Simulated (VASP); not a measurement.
A run of VASP 6.6.1:

Contents of INCAR:

```
SYSTEM = CsCl
PREC = Accurate ; ENCUT = 520
EDIFF = 1E-6 ; ISMEAR = 0
SIGMA = 0.05 ; LREAL = .FALSE.
LASPH = .TRUE. ; NELM = 80
ALGO = Normal ; ISIF = 2
LWAVE = .FALSE. ; LCHARG = .FALSE.
GGA = PE ; NBANDS = 15
```

KPOINTS

```
regular mesh
0
G
  6 6 6
  0 0 0
```

File POSCAR:

```
CsCl
1.0
    3.9168500000      0.0000000000      0.0000000000
    0.0000000000      3.9168500000      0.0000000000
    0.0000000000      0.0000000000      4.0199250000
Cs Cl
1 1
Direct
    0.0000000000      0.0000000000      0.0000000000
    0.5000000000      0.5000000000      0.5000000000
```

Potentials or basis: VASP PAW PBE potentials, release 64 (Cs_sv, Cl).

Command:

```console
$ cat potpaw_PBE.64/Cs_sv/POTCAR potpaw_PBE.64/Cl/POTCAR > POTCAR
$ mpirun -np 1 vasp_std > vasp.out
```

Hardware: 1 thread of Intel(R) Xeon(R) 6975P-C (Granite Rapids) (shared host).

How long does it take, and how much memory?

Wall time 12 s on 1 thread of Intel(R) Xeon(R) 6975P-C (Granite Rapids), on a shared host, peak memory 0.18 GiB. Counts: scf iterations 12, k points 40.
